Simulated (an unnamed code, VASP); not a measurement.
## PtAuC6N6 in VASP and in the unnamed code

```
Pt C Au N
1.0
     0.00000    5.09450    5.09450
     5.09450    0.00000    5.09450
     5.09450    5.09450    0.00000
Pt C Au N
1 6 1 6
Direct
  0.50000 0.50000 0.50000
  0.81186 0.18814 0.18814
  0.18814 0.81186 0.18814
  0.18814 0.18814 0.81186
  0.18814 0.81186 0.81186
  0.81186 0.18814 0.81186
  0.81186 0.81186 0.18814
  0.00000 0.00000 0.00000
  0.69703 0.30297 0.30297
  0.30297 0.69703 0.30297
  0.30297 0.30297 0.69703
  0.30297 0.69703 0.69703
  0.69703 0.30297 0.69703
  0.69703 0.69703 0.30297
```

Alike in both runs: task single point; functional PBE; k mesh 4 × 4 × 4; occupations gaussian, width 0.1 eV; collinear spin.

```csv
,VASP,unnamed code
version,VASP 6.6.1,unnamed code
potentials or method,"VASP PAW PBE potentials, release 64 (Pt, C, Au, N)","scalar-relativistic, plane waves, PAW"
plane-wave cutoff (eV),520,420
valence electrons in the cell,75,91
```

```csv
,VASP,unnamed code,unnamed code less VASP
gap on the k mesh at the Fermi level (eV),none,none,-
pressure (GPa),19.3,19.0,-0.24
rms of the force components (eV/Å),1.931,2.114,+0.1826
net moment per atom (μB),0.00,0.00,0.000
```

Atom by atom the forces differ by 0.199 eV/Å (rms over components). A gap of «none» marks a metal or a gap that the smearing closes. VASP's potentials hold 75 valence electrons a cell and the unnamed code's 91, so a difference there can come from the potentials and not from the codes. The unnamed code's warnings: seeded moment not kept.

Spin-orbit coupling is off throughout. Noted on VASP's run: the standard files for N, O and F lose accuracy on very short bonds.

Run times:

|  | VASP | unnamed code |
| --- | --- | --- |
| wall time | not given | 12 s |
| run on | 1 core | 1 thread |
| processor | AMD EPYC 9R45 (Zen 5) | AMD EPYC 9R45 (Zen 5) |
| launch command | `mpirun -np 1 vasp_std > vasp.out` | `dft run input.yaml --threads 1 --pin off --max-ram 2560MiB --backend cpu --events-out ev --progress --plain --runs-dir out` |

Each run was timed once on a host shared with other jobs, which can slow it. A run may also have computed things that aren't shown. The unnamed code was a development build. These times show the scale of the cost.
